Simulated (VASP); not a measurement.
Set up this calculation in VASP 6.6.1, as the native input.

```
Task                   : relaxation of cell and atoms
Functional             : PBE
Potentials or basis    : VASP PAW PBE potentials, release 64 (Ca_sv, Ge_d, H)
Cutoff                 : 500 eV
k mesh                 : 8 × 8 × 8
Occupations            : gaussian, width 0.1 eV
Spin                   : no spin polarisation
Dipole correction      : no
Further INCAR settings : ALGO = Normal; EDIFF = 1e-07; IBRION = 2; EDIFFG = -0.01; NSW = 100; ISIF = 3
```

The structure of CaGeH4 lies in POSCAR:

```
CaGeH4
1.0
    4.9895111788      0.0000000000      0.0000000000
    0.0000000000      4.9895111788      0.0000000000
    0.0000000000      0.0000000000      5.5867510267
Ca Ge H
2 2 8
Direct
    0.0000000000      0.0000000000      0.0000000000
    0.5000000000      0.5000000000      0.0000000000
    0.0000000000      0.0000000000      0.5000000000
    0.5000000000      0.5000000000      0.5000000000
    0.2856909321      0.7856909321      0.2800412506
    0.2143090679      0.2856909321      0.2800412506
    0.7143090679      0.2143090679      0.2800412506
    0.7856909321      0.7143090679      0.2800412506
    0.2856909321      0.2143090679      0.7199587494
    0.2143090679      0.7143090679      0.7199587494
    0.7143090679      0.7856909321      0.7199587494
    0.7856909321      0.2856909321      0.7199587494
```

The input as run:

INCAR

```
SYSTEM = CaGeH4
  PREC = Accurate
  ENCUT = 500
  EDIFF = 1E-7
  ISMEAR = 0
  SIGMA = 0.1
  LREAL = .False.
  LASPH = .True.
  NELM = 120
  ALGO = Normal
  ISIF = 3
  LWAVE = .False.
  LCHARG = .False.
  GGA = PE
  IBRION = 2
  NSW = 100
  EDIFFG = -0.01
  GGA_COMPAT = .False.
  NELMIN = 4
```

KPOINTS

```
regular mesh
0
Gamma
  8 8 8
  0 0 0
```

Potentials or basis: VASP PAW PBE potentials, release 64 (Ca_sv, Ge_d, H).

Launch:

```sh
$ cat potpaw_PBE.64/Ca_sv/POTCAR potpaw_PBE.64/Ge_d/POTCAR potpaw_PBE.64/H/POTCAR > POTCAR
$ mpirun -np 1 vasp_std > vasp.out
```

It gave:

The energy gained by relaxing is 0.0 meV/atom and the ionic steps are 2. The pressure after relaxing is 0.0 GPa. The band gap on the k mesh is zero (bands 28 and 29 overlap by 1.42 eV).

It took 6 min on 1 thread of Intel(R) Xeon(R) Platinum 8488C (Sapphire Rapids), with other jobs on the host, peak memory 0.43 GiB.
